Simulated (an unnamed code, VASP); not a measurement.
# Pt: VASP beside the unnamed code

INCAR

```
SYSTEM = Pt
PREC = Accurate
ENCUT = 600
EDIFF = 1E-6
ISMEAR = -1
SIGMA = 0.1
LREAL = .False.
LASPH = .True.
NELM = 100
ALGO = Normal
ISIF = 3
LWAVE = .False.
LCHARG = .False.
IBRION = 2
NSW = 80
EDIFFG = -0.01
```

The input KPOINTS:

```
Automatic mesh
0
Gamma
  5 5 5
  0 0 0
```

Contents of POSCAR:

```
Pt
1.0
    4.9427962708      0.0000000000      0.0000000000
    0.0000000000      4.9427962708      0.0000000000
    0.0000000000      0.0000000000      4.9427962708
Pt
8
Direct
    0.0000000000      0.0000000000      0.0000000000
    0.5000000000      0.5000000000      0.5000000000
    0.2500000000      0.0000000000      0.5000000000
    0.7500000000      0.0000000000      0.5000000000
    0.5000000000      0.2500000000      0.0000000000
    0.5000000000      0.7500000000      0.0000000000
    0.0000000000      0.5000000000      0.2500000000
    0.0000000000      0.5000000000      0.7500000000
```

Input for the unnamed code:

```yaml
crystal:
  lattice:
    - [4.9427962708, 0.0, 0.0]
    - [0.0, 4.9427962708, 0.0]
    - [0.0, 0.0, 4.9427962708]
  atoms:
    - { symbol: Pt, position: [0.0, 0.0, 0.0] }
    - { symbol: Pt, position: [0.5, 0.5, 0.5] }
    - { symbol: Pt, position: [0.25, 0.0, 0.5] }
    - { symbol: Pt, position: [0.75, 0.0, 0.5] }
    - { symbol: Pt, position: [0.5, 0.25, 0.0] }
    - { symbol: Pt, position: [0.5, 0.75, 0.0] }
    - { symbol: Pt, position: [0.0, 0.5, 0.25] }
    - { symbol: Pt, position: [0.0, 0.5, 0.75] }
hamiltonian:
  xc: lda
  pseudopotentials:
    kind: paw
    paw:
      Pt: "pseudopotentials/Pt.paw"
basis:
  ecutwfc: 420
  fft_grid_basis: typed
kpoints:
  mp_grid: { grid: [5, 5, 5], shift: [0, 0, 0] }
magnetization:
  spin_polarized: false
scf:
  occupations: { method: fermi_dirac, width: 0.1 }
relax:
  max_steps: 60
  f_tol: 0.01
  cell: {}
```

Alike in both runs: task relaxation of cell and atoms; functional LDA; k mesh 5 × 5 × 5; occupations fermi-dirac, width 0.1 eV; no spin polarisation.

|  | VASP | unnamed code |
| --- | --- | --- |
| version | VASP 6.6.1 | unnamed code |
| potentials or method | VASP PAW LDA potentials, release 64 (Pt), cutoff 600 eV | plane waves (420 eV) with PAW, scalar-relativistic |
| valence electrons in the cell | 80 | 144 |

VASP gave:

| Property | Result |
| --- | --- |
| relaxed volume (Å³/atom) | 15.35 |
| relaxed cell length with the largest relative difference (Å) | 4.970 |

Task: What did the unnamed code give for the same quantities?

Result: Relaxed volume (Å³/atom): 15.30; relaxed cell length with the largest relative difference (Å): 4.965.

LDA's correlation is that of Perdew and Zunger in VASP and of Perdew and Wang (1992) in the unnamed code. VASP's potentials hold 80 valence electrons a cell and the unnamed code's 144, so a difference there can come from the potentials and not from the codes.

Neither program's run includes spin-orbit coupling.

Time and hardware:

- unnamed code: 7.6 s of wall time on 4 threads of an Arm Neoverse V1, started by `dft run input.yaml --threads 4 --pin off --max-ram 8192MiB --backend cpu --events-out ev --progress --plain --runs-dir out`.

Each run was timed once on a shared host, so it is rough. The unnamed code's time covers its whole relaxation, of 5 steps. The unnamed code was a development build. These times show the scale of the cost.
